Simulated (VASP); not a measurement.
# K2NaBeF6 (Fm-3m) in VASP: single point with PBE

Aim: the single point of K2NaBeF6 with PBE.

All numbers are computed with VASP 6.6.1; they aren't measurements. Logs are shortened: lines on timing, memory, paths and dates and some standing lists are left out, and cuts for length are marked.

## 1. The cell of the first run

Symmetry: Fm-3m, No. 225, cubic system. Conventional cell: a = 8.069 Å, b = 8.069 Å, c = 8.069 Å, α = 90.00°, β = 90.00°, γ = 90.00°. K (site symmetry -43m) has 12 F at 2.86 Å and 4 Na at 3.49 Å and 4 Be at 3.49 Å within 3.8 Å. Within 3.0 Å of Na (site symmetry m-3m) lie 6 F at 2.24 Å. Be (site symmetry m-3m) has 6 F at 1.80 Å within 2.4 Å. F (site symmetry 4mm) has 1 Be at 1.80 Å and 1 Na at 2.24 Å within 2.4 Å.

## 2. Single point, PBE

INCAR

```
PREC = Accurate
ENCUT = 600
EDIFF = 1E-6
ISMEAR = -1
SIGMA = 0.1
LREAL = F
LASPH = T
NELM = 120
ALGO = Normal
ISIF = 2
LWAVE = F
LCHARG = T
GGA = PE
LELF = T
LVHAR = T
NBANDS = 46
GGA_COMPAT = F
```

KPOINTS

```
Automatic mesh
0
Gamma
  4 4 4
```

POSCAR

```
K2NaBeF6
1.0
    0.0000000000      4.0343620000      4.0343620000
    4.0343620000      0.0000000000      4.0343620000
    4.0343620000      4.0343620000      0.0000000000
K Na Be F
2 1 1 6
Direct
    0.2500000000      0.2500000000      0.2500000000
    0.7500000000      0.7500000000      0.7500000000
    0.5000000000      0.5000000000      0.5000000000
    0.0000000000      0.0000000000      0.0000000000
    0.7775000000      0.2225000000      0.2225000000
    0.2225000000      0.7775000000      0.2225000000
    0.2225000000      0.7775000000      0.7775000000
    0.7775000000      0.2225000000      0.7775000000
    0.2225000000      0.2225000000      0.7775000000
    0.7775000000      0.7775000000      0.2225000000
```

Potentials or basis: VASP PAW PBE potentials, release 64 (K_sv, Na_pv, Be, F).

The run is started by

```
$ cat potpaw_PBE.64/K_sv/POTCAR potpaw_PBE.64/Na_pv/POTCAR potpaw_PBE.64/Be/POTCAR potpaw_PBE.64/F/POTCAR > POTCAR
$ mpirun -np 1 vasp_std > vasp.out
```

OUTCAR:

```text
PREC = Accurate
   ENCUT = 600
   EDIFF = 1E-6
   ISMEAR = -1
   LREAL = F
   LASPH = T
   NELM = 120
   ISIF = 2
   GGA = PE

 ion  position               nearest neighbor table
   1  0.250  0.250  0.250-
   2  0.750  0.750  0.750-
   3  0.500  0.500  0.500-   5 2.24   6 2.24   7 2.24   8 2.24   9 2.24  10 2.24
   4  0.000  0.000  0.000-   5 1.80   6 1.80   7 1.80   8 1.80   9 1.80  10 1.80
   5  0.778  0.222  0.222-   4 1.80   3 2.24
   6  0.222  0.778  0.222-   4 1.80   3 2.24
   7  0.222  0.778  0.778-   4 1.80   3 2.24
   8  0.778  0.222  0.778-   4 1.80   3 2.24
   9  0.222  0.222  0.778-   4 1.80   3 2.24
  10  0.778  0.778  0.222-   4 1.80   3 2.24

  LATTYP: Found a face centered cubic cell.
 ALAT       =     8.0687240000

  Lattice vectors:

 A1 = (   0.0000000000,   4.0343620000,   4.0343620000)
 A2 = (   4.0343620000,   0.0000000000,   4.0343620000)
 A3 = (   4.0343620000,   4.0343620000,   0.0000000000)

Analysis of symmetry for initial positions (statically):
=====================================================================
 Subroutine PRICEL returns:
 Original cell was already a primitive cell.

 Routine SETGRP: Setting up the symmetry group for a
 face centered cubic supercell.

 Subroutine GETGRP returns: Found 48 space group operations
 (whereof 48 operations were pure point group operations)
 out of a pool of 48 trial point group operations.

The static configuration has the point symmetry O_h .

Analysis of symmetry for dynamics (positions and initial velocities):
=====================================================================
 Subroutine PRICEL returns:
 Original cell was already a primitive cell.

 Routine SETGRP: Setting up the symmetry group for a
 face centered cubic supercell.

 Subroutine GETGRP returns: Found 48 space group operations
 (whereof 48 operations were pure point group operations)
 out of a pool of 48 trial point group operations.

The dynamic configuration has the point symmetry O_h .

 Subroutine INISYM returns: Found 48 space group operations
 (whereof 48 operations are pure point group operations),
 and found     1 'primitive' translations

----------------------------------------------------------------------------------------

                                     Primitive cell

  volume of cell :     131.3272

  direct lattice vectors                    reciprocal lattice vectors
     0.000000000  4.034362000  4.034362000    -0.123935334  0.123935334  0.123935334
     4.034362000  0.000000000  4.034362000     0.123935334 -0.123935334  0.123935334
     4.034362000  4.034362000  0.000000000     0.123935334  0.123935334 -0.123935334

  length of vectors
     5.705449456  5.705449456  5.705449456     0.214662295  0.214662295  0.214662295

  position of ions in fractional coordinates (direct lattice)
     0.250000000  0.250000000  0.250000000
     0.750000000  0.750000000  0.750000000
     0.500000000  0.500000000  0.500000000
     0.000000000  0.000000000  0.000000000
     0.777500000  0.222500000  0.222500000
     0.222500000  0.777500000  0.222500000
     0.222500000  0.777500000  0.777500000
     0.777500000  0.222500000  0.777500000
     0.222500000  0.222500000  0.777500000
     0.777500000  0.777500000  0.222500000

  ion indices of the primitive-cell ions
   primitive index   ion index
                 1           1
                 2           2
                 3           3
                 4           4
                 5           5
                 6           6
                 7           7
                 8           8
                 9           9
                10          10

----------------------------------------------------------------------------------------

 KPOINTS: Automatic mesh

Automatic generation of k-mesh.
 Grid dimensions read from file:
 generate k-points for:    4    4    4

 Generating k-lattice:

  Cartesian coordinates                     Fractional coordinates (reciprocal lattice)
    -0.030983833  0.030983833  0.030983833     0.250000000  0.000000000  0.000000000
     0.030983833 -0.030983833  0.030983833     0.000000000  0.250000000  0.000000000
     0.030983833  0.030983833 -0.030983833     0.000000000  0.000000000  0.250000000

  Length of vectors
     0.053665574  0.053665574  0.053665574

  Shift w.r.t. Gamma in fractional coordinates (k-lattice)
     0.000000000  0.000000000  0.000000000

 Subroutine IBZKPT returns following result:
 ===========================================

 Found      8 irreducible k-points:

 Following reciprocal coordinates:
            Coordinates               Weight
  0.000000  0.000000  0.000000      1.000000
  0.250000  0.000000  0.000000      8.000000
  0.500000  0.000000  0.000000      4.000000
  0.250000  0.250000  0.000000      6.000000
  0.500000  0.250000  0.000000     24.000000
 -0.250000  0.250000  0.000000     12.000000
  0.500000  0.500000  0.000000      3.000000
 -0.250000  0.500000  0.250000      6.000000
   k-points           NKPTS =      8   k-points in BZ     NKDIM =      8   number of bands    NBANDS=     46
   number of dos      NEDOS =    301   number of ions     NIONS =     10
   total plane-waves  NPLWV = 110592
   dimension x,y,z NGX =    48 NGY =   48 NGZ =   48
   dimension x,y,z NGXF=    96 NGYF=   96 NGZF=   96
   ions per type =               2   1   1   6
   NGX,Y,Z   is equivalent  to a cutoff of  13.99, 13.99, 13.99 a.u.
   NGXF,Y,Z  is equivalent  to a cutoff of  27.97, 27.97, 27.97 a.u.
 SYSTEM =  unknown system
   PREC   = accura    normal or accurate (medium, high low for compatibility)
   ISTART =      0    job   : 0-new  1-cont  2-samecut
   ICHARG =      2    charge: 1-file 2-atom 10-const
   ISPIN  =      1    spin polarized calculation?
   LNONCOLLINEAR =      F non collinear calculations
   LSORBIT =      F    spin-orbit coupling
   LASPH  =      T    aspherical Exc in radial PAW
   ENCUT  =  600.0 eV  44.10 Ry    6.64 a.u.  11.40 11.40 11.40*2*pi/ulx,y,z
   NELM   =    120;   NELMIN=  2; NELMDL= -5     # of ELM steps
   EDIFF  = 0.1E-05   stopping-criterion for ELM
   LREAL  =      F    real-space projection
   EDIFFG = 0.1E-04   stopping-criterion for IOM
   NSW    =      0    number of steps for IOM
   IBRION =     -1    ionic relax: 0-MD 1-quasi-New 2-CG
   NFREE  =      0    steps in history (QN), initial steepest desc. (CG)
   ISIF   =      2    stress and relaxation
   ISYM   =      2    0-nonsym 1-usesym 2-fastsym
   POTIM  = 0.5000    time-step for ionic-motion
   TEBEG  =    0.0;   TEEND  =   0.0 temperature during run
   PSTRESS=    0.0 pullay stress
   NELECT =      69.0000    total number of electrons
   NUPDOWN=      -1.0000    fix difference up-down
   EMIN   =  10.00;   EMAX   =-10.00  energy-range for DOS
   EFERMI =   0.00;   METHOD = LEGACY
   ISMEAR =    -1;   SIGMA  =   0.10  broadening in eV -4-tet -1-fermi 0-gaus
   EFERMI_NEDOS =   21; number of points for ismear=-14 and -15
   IALGO  =     38    algorithm
   IMIX   =      4    mixing-type and parameters
     AMIX     =   0.40;   BMIX     =  1.00
     AMIX_MAG =   1.60;   BMIX_MAG =  1.00
  volume/ion in A,a.u.               =      13.13        88.62
  Fermi-wavevector in a.u.,A,eV,Ry     =   1.321011  2.496348 23.743108  1.745069
  Thomas-Fermi vector in A             =   2.450795
   LORBIT       =      0    0 simple, 1 ext, 2 COOP (PROOUT), +10 PAW based schemes
   GGA     = PE    functional components
   LHFCALC =     F    Hartree Fock is set to
   AEXX    =    0.0000 exact exchange contribution
   IVDW    =     0    specifies the selected vdW correction
   LEPSILON=     F    determine dielectric tensor
   LRPA    =     F    only Hartree local field effects (RPA)
 non-spin polarized calculation
  energy-cutoff  :      600.00
  volume of cell :      131.33
 maximum number of plane-waves:      4398
 NGX is ok and might be reduce to    48

 number of electron      69.0000029 magnetization

 Free energy of the ion-electron system (eV)
  ---------------------------------------------------
  ext. energy  EPLUGINS =         0.00000000
  ---------------------------------------------------
  free energy    TOTEN  =       -43.93698179 eV

  energy without entropy =      -43.67985479  energy(sigma->0) =      -43.80841829

 E-fermi :  -2.1884     XC(G=0):  -9.2934

 val. band max:       -2.1976221355   @ k =   0.0000   0.0000   0.0000
 cond. band min:       5.3128583783   @ k =   0.0000   0.0000   0.0000
 fundamental gap:      7.5104805138
 Fermi energy:        -2.1883770306

 k-point     1 :       0.0000    0.0000    0.0000
  band No.  band energies     occupation
      1     -27.9686      2.00000
      2     -27.9194      2.00000
      3     -22.5293      2.00000
      4     -22.1058      2.00000
      5     -22.1058      2.00000
      6     -22.1058      2.00000
[... 38 lines left out ...]
     45      11.7134      0.00000
     46      11.9667      0.00000

 k-point     2 :       0.2500    0.0000    0.0000
  band No.  band energies     occupation
      1     -27.9595      2.00000
      2     -27.9247      2.00000
      3     -22.5585      2.00000
      4     -22.0694      2.00000
      5     -22.0512      2.00000
      6     -22.0512      2.00000
[... 38 lines left out ...]
     45      10.8868      0.00000
     46      10.8912      0.00000

 k-point     3 :       0.5000    0.0000    0.0000
  band No.  band energies     occupation
      1     -27.9403      2.00000
      2     -27.9399      2.00000
      3     -22.5851      2.00000
      4     -22.0342      2.00000
      5     -21.9272      2.00000
      6     -21.9272      2.00000
[... 234 lines left out ...]
     45      10.6117      0.00000
     46      10.9220      0.00000

 k-point     8 :      -0.2500    0.5000    0.2500
  band No.  band energies     occupation
      1     -27.9388      2.00000
      2     -27.9388      2.00000
      3     -22.5226      2.00000
      4     -22.1145      2.00000
      5     -22.1145      2.00000
      6     -21.9832      2.00000
[... 38 lines left out ...]
     45      10.5125      0.00000
     46      10.8134      0.00000

------------------------ aborting loop because EDIFF is reached ----------------------------------------

  FORCE on cell =-STRESS in cart. coord.  units (eV):
  Direction    XX          YY          ZZ          XY          YZ          ZX
  --------------------------------------------------------------------------------------
  -------------------------------------------------------------------------------------
  Total        0.0428768      0.0428768      0.0428768      0.0000000     -0.0000000      0.0000000
  in kB        0.5230917      0.5230917      0.5230917      0.0000000     -0.0000000      0.0000000
  external PRESSURE =       0.5230917 kB  Pullay stress =       0.0000000 kB

 VOLUME and BASIS-vectors are now :
 -----------------------------------------------------------------------------
  energy-cutoff  :      600.00
  volume of cell :      131.33
      direct lattice vectors                 reciprocal lattice vectors
     0.000000000  4.034362000  4.034362000    -0.123935334  0.123935334  0.123935334
     4.034362000  0.000000000  4.034362000     0.123935334 -0.123935334  0.123935334
     4.034362000  4.034362000  0.000000000     0.123935334  0.123935334 -0.123935334

 POSITION                                       TOTAL-FORCE (eV/Angst)
 -----------------------------------------------------------------------------------
      2.01718      2.01718      2.01718         0.000000      0.000000      0.000000
      6.05154      6.05154      6.05154         0.000000     -0.000000     -0.000000
      4.03436      4.03436      4.03436         0.000000     -0.000000     -0.000000
      0.00000      0.00000      0.00000         0.000000     -0.000000      0.000000
      1.79529      4.03436      4.03436        -0.412900     -0.000000      0.000000
      4.03436      1.79529      4.03436         0.000000     -0.412900      0.000000
      6.27343      4.03436      4.03436         0.412900     -0.000000      0.000000
      4.03436      6.27343      4.03436         0.000000      0.412900      0.000000
      4.03436      4.03436      1.79529         0.000000     -0.000000     -0.412900
      4.03436      4.03436      6.27343         0.000000     -0.000000      0.412900
 -----------------------------------------------------------------------------------
    total drift:                                0.000000      0.000000      0.000000

  FREE ENERGIE OF THE ION-ELECTRON SYSTEM (eV)
  ---------------------------------------------------
  free  energy   TOTEN  =       -43.9369817862 eV

  energy  without entropy=      -43.6798547892  energy(sigma->0) =      -43.80841829
```

Wall time 84 s (1 thread of Intel Xeon 8481C, shared host); peak memory 0.34 GiB.

What came out:

```
Free energy            : -43.9370 eV
Pressure               : 0.1 GPa
Largest force          : 0.413 eV/Å
Band gap on the k mesh : zero (an odd number of electrons rules out a gap without spin polarisation)
```

Forces in eV/Å, atoms in the order of the input:
```
K    0.000  0.000  0.000
K    0.000  0.000  0.000
Na   0.000  0.000  0.000
Be   0.000  0.000  0.000
F   -0.413  0.000  0.000
F    0.000 -0.413  0.000
F    0.413  0.000  0.000
F    0.000  0.413  0.000
F    0.000  0.000 -0.413
F    0.000  0.000  0.413
```

Caveat: an odd number of electrons without spin polarisation forces a metal; a magnetic or distorted state may lie lower.

The gap in the log of VASP goes by the Fermi energy; the results here count the filled bands.